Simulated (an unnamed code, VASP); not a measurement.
**One calculation of BeS, two programs**

```
Be S
1.0
    -0.04391    2.43908    2.43908
     2.43908   -0.04391    2.43908
     2.43908    2.43908   -0.04391
Be S
1 1
Direct
  0.99921 0.99921 0.99921
  0.25079 0.25079 0.25079
```

Change from the starting cell: epitaxial_111 strain +2.0%.

Alike in both runs: task single point; functional HSE06; k mesh 6 × 6 × 6; no spin polarisation.

```csv
,VASP,unnamed code
version,VASP 6.6.1,unnamed code
potentials or method,"VASP PAW PBE potentials, release 64 (Be, S)","plane waves, PAW"
plane-wave cutoff (eV),520,420
occupations,"gaussian, width 0.01 eV",fixed
valence electrons in the cell,8,8
```

|  | VASP | unnamed code | unnamed code less VASP |
| --- | --- | --- | --- |
| gap on the k mesh at the Fermi level (eV) | 4.03 | 4.03 | +0.008 |
| pressure (GPa) | -3.9 | -3.8 | +0.12 |
| traceless stress, the component that is largest in VASP (GPa) | 1.45 | 1.45 | +0.002 |

The unnamed code's warnings: stress exchange threshold loose, stress scf threshold loose.

Run times:

|  | VASP | unnamed code |
| --- | --- | --- |
| wall time | not given | 12 s |
| run on | 1 core | 2 threads |
| processor | Intel Xeon Platinum 8375C (Ice Lake) | AMD EPYC 7R13 (Zen 3) |
| GPUs | none | 1 NVIDIA H100 GPU |
| launch command | `mpirun -np 1 vasp_std > vasp.out` | not recorded |

Each run was timed once on a shared host, so it is rough. A run may also have computed things that aren't shown. The unnamed code was a development build.
